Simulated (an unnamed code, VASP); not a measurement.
# One calculation of CaSe, two programs

INCAR

```
SYSTEM = CaSe
  PREC = Accurate
  ENCUT = 500
  EDIFF = 1E-6
  ISMEAR = 0
  SIGMA = 0.02
  LREAL = .FALSE.
  LASPH = .TRUE.
  NELM = 120
  ALGO = Normal
  ISIF = 2
  LWAVE = .FALSE.
  LCHARG = .TRUE.
  GGA = PS
  LELF = .TRUE.
  LVHAR = .TRUE.
  NBANDS = 15
  GGA_COMPAT = .FALSE.
```

The input KPOINTS:

```
regular mesh
0
G
  6 6 6
  0 0 0
```

The input POSCAR:

```
CaSe
1.0
    0.0000000000      3.2982180000      3.2982180000
    3.2982180000      0.0000000000      3.2982180000
    3.2982180000      3.2982180000      0.0000000000
Ca Se
1 1
Direct
    0.0000000000      0.0000000000      0.0000000000
    0.7500000000      0.7500000000      0.7500000000
```

Input for the unnamed code:

```yaml
crystal:
  lattice:
    - [0.0, 3.298218, 3.298218]
    - [3.298218, 0.0, 3.298218]
    - [3.298218, 3.298218, 0.0]
  atoms:
    - { symbol: Ca, position: [0.0, 0.0, 0.0] }
    - { symbol: Se, position: [0.75, 0.75, 0.75] }
basis:
  ecutwfc: 420
kpoints:
  mp_grid: { grid: [6, 6, 6] }
hamiltonian:
  xc: pbesol
scf:
  occupations: { method: gaussian, width: 0.02 }
output:
  forces: true
  stress: true
  eigenvalues: true
```

Alike in both runs: task single point; functional PBEsol; k mesh 6 × 6 × 6; occupations gaussian, width 0.02 eV; no spin polarisation.

|  | VASP | unnamed code |
| --- | --- | --- |
| version | VASP 6.6.1 | unnamed code |
| potentials or method | VASP PAW PBE potentials, release 64 (Ca_sv, Se), cutoff 500 eV | scalar-relativistic, plane waves, PAW |
| valence electrons in the cell | 16 | 26 |

```tsv
	VASP	unnamed code	unnamed code less VASP
gap on the k mesh at the Fermi level (eV)	3.01	3.01	0.000
least direct gap on the mesh (eV)	3.09	3.09	-0.001
pressure (GPa)	-1.3	-1.4	-0.10
```

VASP's potentials were made for PBE, not for PBEsol. VASP's potentials hold 16 valence electrons a cell and the unnamed code's 26, so a difference there can come from the potentials and not from the codes.

Cost of the runs:

|  | unnamed code | VASP |
| --- | --- | --- |
| wall time | 4 s | not given |
| run on | 1 thread | 1 core |
| processor | not recorded | Intel Xeon 6975P-C (Granite Rapids) |
| launch command | `dft run input.yaml --threads 1 --pin off --max-ram 1331MiB --backend cpu --events-out ev --progress --plain --runs-dir out` | `mpirun -np 1 vasp_std > vasp.out` |

Each run was timed once on a host shared with other jobs, which can slow it. A run may also have computed things that aren't shown. The unnamed code was a development build. These times show the scale of the cost.
